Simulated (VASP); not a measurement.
# Al2Ni in VASP: notebook, part 3 of 3

VASP 6.6.1. The steps go on from the part before.

## Step 5: Single point, PBE

Input file INCAR:

```
  ALGO = Fast
  EDIFF = 1E-6
  ENCUT = 520
  GGA = PE
  ISIF = 2
  ISMEAR = 0
  LASPH = T
  LCHARG = T
  LELF = T
  LREAL = F
  LVHAR = T
  LWAVE = F
  NBANDS = 15
  NELM = 80
  PREC = Accurate
  SIGMA = 0.1
```

Input file KPOINTS:

```
k-points
0
Gamma
  18 18 8
```

Input file POSCAR:

```
Al2Ni
1.0
    2.4330108217     -1.4042573328      0.0059263831
    2.4330108217      1.4042573328      0.0059263831
   -0.0159209115      0.0000000000      6.0953330668
Al Ni
2 1
Direct
    0.3332591130      0.3332591130      0.1923414426
    0.6667408870      0.6667408870      0.8076585574
    0.0000000000      0.0000000000      0.5000000000
```

Potentials or basis: VASP PAW PBE potentials, release 64 (Al, Ni).

Command:

```sh
> cat potpaw_PBE.64/Al/POTCAR potpaw_PBE.64/Ni/POTCAR > POTCAR
> mpirun -np 1 vasp_std > vasp.out
```

OUTCAR:

```text
EDIFF = 1E-6
   ENCUT = 520
   GGA = PE
   ISIF = 2
   ISMEAR = 0
   LASPH = T
   LREAL = F
   NELM = 80
   PREC = Accurate

 ion  position               nearest neighbor table
   1  0.333  0.333  0.192-   3 2.48   3 2.48   3 2.48   2 2.85   2 2.85   2 2.85
   2  0.667  0.667  0.808-   3 2.48   3 2.48   3 2.48   1 2.85   1 2.85   1 2.85
   3  0.000  0.000  0.500-   2 2.48   2 2.48   1 2.48   1 2.48   1 2.48   2 2.48

  LATTYP: Found a base centered monoclinic cell.
 ALAT       =     4.8660360790
 B/A-ratio  =     0.5771668397
 C/A-ratio  =     1.2526322782
 COS(beta)  =    -0.0001761600

  Lattice vectors:

 A1 = (   2.4330108217,  -1.4042573328,   0.0059263831)
 A2 = (   2.4330108217,   1.4042573328,   0.0059263831)
 A3 = (  -0.0159209115,   0.0000000000,   6.0953330668)

Analysis of symmetry for initial positions (statically):
=====================================================================
 Subroutine PRICEL returns:
 Original cell was already a primitive cell.

 Routine SETGRP: Setting up the symmetry group for a
 base centered monoclinic supercell.

 Subroutine GETGRP returns: Found  4 space group operations
 (whereof  4 operations were pure point group operations)
 out of a pool of  4 trial point group operations.

The static configuration has the point symmetry C_2h.

Analysis of symmetry for dynamics (positions and initial velocities):
=====================================================================
 Subroutine PRICEL returns:
 Original cell was already a primitive cell.

 Routine SETGRP: Setting up the symmetry group for a
 base centered monoclinic supercell.

 Subroutine GETGRP returns: Found  4 space group operations
 (whereof  4 operations were pure point group operations)
 out of a pool of  4 trial point group operations.

The dynamic configuration has the point symmetry C_2h.

 Subroutine INISYM returns: Found  4 space group operations
 (whereof  4 operations are pure point group operations),
 and found     1 'primitive' translations

----------------------------------------------------------------------------------------

                                     Primitive cell

  volume of cell :      41.6506

  direct lattice vectors                    reciprocal lattice vectors
     2.433010822 -1.404257333  0.005926383     0.205505382 -0.356060095  0.000536777
     2.433010822  1.404257333  0.005926383     0.205505382  0.356060095  0.000536777
    -0.015920911  0.000000000  6.095333067    -0.000399618  0.000000000  0.164058900

  length of vectors
     2.809184123  2.809184123  6.095353859     0.411110133  0.411110133  0.164059387

  position of ions in fractional coordinates (direct lattice)
     0.333259113  0.333259113  0.192341443
     0.666740887  0.666740887  0.807658557
     1.000000000  1.000000000  0.500000000

  ion indices of the primitive-cell ions
   primitive index   ion index
                 1           1
                 2           2
                 3           3

----------------------------------------------------------------------------------------

 KPOINTS: k-points

Automatic generation of k-mesh.
 Grid dimensions read from file:
[... 49 lines left out ...]
   total plane-waves  NPLWV =  27648
   dimension x,y,z NGX =    24 NGY =   24 NGZ =   48
   dimension x,y,z NGXF=    48 NGYF=   48 NGZF=   96
   ions per type =               2   1
   NGX,Y,Z   is equivalent  to a cutoff of  14.20, 14.20, 13.09 a.u.
   NGXF,Y,Z  is equivalent  to a cutoff of  28.41, 28.41, 26.18 a.u.
 SYSTEM =  unknown system
   PREC   = accura    normal or accurate (medium, high low for compatibility)
   ISTART =      0    job   : 0-new  1-cont  2-samecut
   ICHARG =      2    charge: 1-file 2-atom 10-const
   ISPIN  =      1    spin polarized calculation?
   LNONCOLLINEAR =      F non collinear calculations
   LSORBIT =      F    spin-orbit coupling
   LASPH  =      T    aspherical Exc in radial PAW
   ENCUT  =  520.0 eV  38.22 Ry    6.18 a.u.   5.22  5.22 11.33*2*pi/ulx,y,z
   NELM   =     80;   NELMIN=  2; NELMDL= -5     # of ELM steps
   EDIFF  = 0.1E-05   stopping-criterion for ELM
   LREAL  =      F    real-space projection
   EDIFFG = 0.1E-04   stopping-criterion for IOM
   NSW    =      0    number of steps for IOM
   IBRION =     -1    ionic relax: 0-MD 1-quasi-New 2-CG
   NFREE  =      0    steps in history (QN), initial steepest desc. (CG)
   ISIF   =      2    stress and relaxation
   ISYM   =      2    0-nonsym 1-usesym 2-fastsym
   POTIM  = 0.5000    time-step for ionic-motion
   TEBEG  =    0.0;   TEEND  =   0.0 temperature during run
   PSTRESS=    0.0 pullay stress
   NELECT =      16.0000    total number of electrons
   NUPDOWN=      -1.0000    fix difference up-down
   EMIN   =  10.00;   EMAX   =-10.00  energy-range for DOS
   EFERMI =   0.00;   METHOD = LEGACY
   ISMEAR =     0;   SIGMA  =   0.10  broadening in eV -4-tet -1-fermi 0-gaus
   EFERMI_NEDOS =   21; number of points for ismear=-14 and -15
   IALGO  =     68    algorithm
   IMIX   =      4    mixing-type and parameters
     AMIX     =   0.40;   BMIX     =  1.00
     AMIX_MAG =   1.60;   BMIX_MAG =  1.00
  volume/ion in A,a.u.               =      13.88        93.69
  Fermi-wavevector in a.u.,A,eV,Ry     =   1.190075  2.248917 19.269655  1.416280
  Thomas-Fermi vector in A             =   2.326168
   LORBIT       =      0    0 simple, 1 ext, 2 COOP (PROOUT), +10 PAW based schemes
   GGA     = PE    functional components
   LHFCALC =     F    Hartree Fock is set to
   AEXX    =    0.0000 exact exchange contribution
   IVDW    =     0    specifies the selected vdW correction
   LEPSILON=     F    determine dielectric tensor
   LRPA    =     F    only Hartree local field effects (RPA)
 non-spin polarized calculation
 RMM-DIIS sequential band-by-band and
 Gauss-broadening in eV      SIGMA  =   0.10
  energy-cutoff  :      520.00
  volume of cell :       41.65
 maximum number of plane-waves:      1139
 NGX is ok and might be reduce to    24
   NGX = 11   NGY = 11   NGZ = 23

 number of electron      16.0000004 magnetization

 Free energy of the ion-electron system (eV)
  ---------------------------------------------------
  ext. energy  EPLUGINS =         0.00000000
  ---------------------------------------------------
  free energy    TOTEN  =       -13.89258084 eV

  energy without entropy =      -13.88569229  energy(sigma->0) =      -13.88913656

 E-fermi :   8.6585     XC(G=0): -11.1654

 val. band max:        8.6474831853   @ k =  -0.2778   0.2222   0.0000
 cond. band min:       8.6638353287   @ k =  -0.3889   0.3889   0.2500
 fundamental gap:      0.0163521434
 Fermi energy:         8.6585036129

 k-point     1 :       0.0000    0.0000    0.0000
  band No.  band energies     occupation
      1      -2.2103      2.00000
      2       1.3598      2.00000
      3       2.4144      2.00000
      4       6.1703      2.00000
      5       6.9057      2.00000
      6       6.9073      2.00000
      7       7.2180      2.00000
      8       7.2186      2.00000
      9      12.9682      0.00000
     10      15.3468      0.00000
     11      20.5140      0.00000
     12      20.5231      0.00000
     13      20.8881      0.00000
     14      20.8950      0.00000
[... 401 lines left out ...]
      2       2.6776      2.00000
      3       4.0005      2.00000
      4       6.4013      2.00000
      5       6.4806      2.00000
      6       6.9404      2.00000
      7       7.0273      2.00000
      8       7.4740      2.00000
      9      11.8951      0.00000
     10      14.5708      0.00000
     11      15.3397      0.00000
     12      15.6625      0.00000
     13      16.7372      0.00000
     14      17.3522      0.00000
     15      19.1771      0.00000

 [... further k-points ...]

------------------------ aborting loop because EDIFF is reached ----------------------------------------

  FORCE on cell =-STRESS in cart. coord.  units (eV):
  Direction    XX          YY          ZZ          XY          YZ          ZX
  --------------------------------------------------------------------------------------
  -------------------------------------------------------------------------------------
  Total        0.1511669      0.1545883      0.1423825      0.0000000      0.0000000      0.0020151
  in kB        5.8149544      5.9465680      5.4770438      0.0000000      0.0000000      0.0775136
  external PRESSURE =       5.7461887 kB  Pullay stress =       0.0000000 kB

 VOLUME and BASIS-vectors are now :
 -----------------------------------------------------------------------------
  energy-cutoff  :      520.00
  volume of cell :       41.65
      direct lattice vectors                 reciprocal lattice vectors
     2.433010822 -1.404257333  0.005926383     0.205505382 -0.356060095  0.000536777
     2.433010822  1.404257333  0.005926383     0.205505382  0.356060095  0.000536777
    -0.015920911  0.000000000  6.095333067    -0.000399618  0.000000000  0.164058900

 POSITION                                       TOTAL-FORCE (eV/Angst)
 -----------------------------------------------------------------------------------
      1.61858      0.00000      1.17634        -0.000064      0.000000     -0.003154
      3.23152      0.00000      4.93085         0.000064      0.000000      0.003154
     -0.00796      0.00000      3.04767         0.000000      0.000000      0.000000
 -----------------------------------------------------------------------------------
    total drift:                                0.000000     -0.000000      0.000000

  FREE ENERGIE OF THE ION-ELECTRON SYSTEM (eV)
  ---------------------------------------------------
  free  energy   TOTEN  =       -13.8925808362 eV

  energy  without entropy=      -13.8856922935  energy(sigma->0) =      -13.88913656
```

OSZICAR:

```text
N       E                     dE             d eps       ncg     rms          rms(c)
DAV:   1     0.463956932739E+02    0.46396E+02   -0.66933E+03 20866   0.107E+03
DAV:   2    -0.136212412485E+02   -0.60017E+02   -0.53349E+02 22054   0.183E+02
DAV:   3    -0.156976320112E+02   -0.20764E+01   -0.20327E+01 27570   0.383E+01
DAV:   4    -0.157321306838E+02   -0.34499E-01   -0.34487E-01 24263   0.462E+00
DAV:   5    -0.157332263581E+02   -0.10957E-02   -0.10957E-02 28227   0.905E-01    0.147E+01
RMM:   6    -0.236571553065E+02   -0.79239E+01   -0.40410E+01 25943   0.754E+01    0.296E+01
RMM:   7    -0.148052967172E+02    0.88519E+01   -0.94447E+00 21823   0.380E+01    0.672E+00
RMM:   8    -0.139086303111E+02    0.89667E+00   -0.14077E+00 21586   0.127E+01    0.131E+00
RMM:   9    -0.138938458641E+02    0.14784E-01   -0.13764E-01 22699   0.234E+00    0.413E-01
RMM:  10    -0.138928833454E+02    0.96252E-03   -0.14494E-02 24539   0.129E+00    0.369E-01
RMM:  11    -0.138929372779E+02   -0.53932E-04   -0.29695E-03 25084   0.571E-01    0.262E-01
RMM:  12    -0.138926799564E+02    0.25732E-03   -0.26501E-03 26466   0.538E-01    0.133E-01
RMM:  13    -0.138925628365E+02    0.11712E-03   -0.47223E-04 25855   0.240E-01    0.265E-02
RMM:  14    -0.138925813567E+02   -0.18520E-04   -0.16497E-04 27178   0.900E-02    0.367E-02
RMM:  15    -0.138926341625E+02   -0.52806E-04   -0.53354E-05 25371   0.607E-02    0.848E-02
RMM:  16    -0.138925841682E+02    0.49994E-04   -0.16880E-04 24259   0.153E-01    0.302E-02
RMM:  17    -0.138925814541E+02    0.27141E-05   -0.72311E-06 23994   0.264E-02    0.196E-02
RMM:  18    -0.138925808362E+02    0.61791E-06   -0.18078E-06 16306   0.108E-02
   1 F= -.13892581E+02 E0= -.13889137E+02  d E =-.688854E-02
```

It took 5.8 min on 1 thread of Intel Xeon Platinum 8488C (Sapphire Rapids), shared host; peak memory 0.53 GiB.

Results:

- Free energy: -13.8926 eV
- Pressure: 0.6 GPa
- Largest force: 0.003 eV/Å
- Band gap on the k mesh: zero (bands 8 and 9 overlap by 1.34 eV)

Forces on the atoms (eV/Å):
```
Al   0.000  0.000 -0.003
Al   0.000  0.000  0.003
Ni   0.000  0.000  0.000
```

## Step 6: Summary

| cell | k mesh | smearing | gap on the mesh (eV) | pressure (GPa) |
| --- | --- | --- | --- | --- |
| a = 2.809, b = 2.809, c = 6.096 Å, angles 90.0, 90.0, 120.0°, 3 atoms, atomic positions A | 18 × 18 × 8 | gaussian 0.1 eV | none | 0.1 |
| a = 2.809, b = 4.866, c = 6.096 Å, 6 atoms, atomic positions B | 8 × 4 × 4 | gaussian 0.2 eV | none | 0.1 |
| a = 2.809, b = 2.809, c = 6.095 Å, angles 90.0, 90.0, 60.0°, 3 atoms, atomic positions C | 18 × 18 × 8 | gaussian 0.1 eV | none | 0.6 |

Alike in all rows: task single point; level PBE; potentials or basis VASP PAW PBE potentials, release 64 (Al, Ni); no spin polarisation; cutoff (eV) 520.

Absolute energies hang on the potentials; compare differences alone.
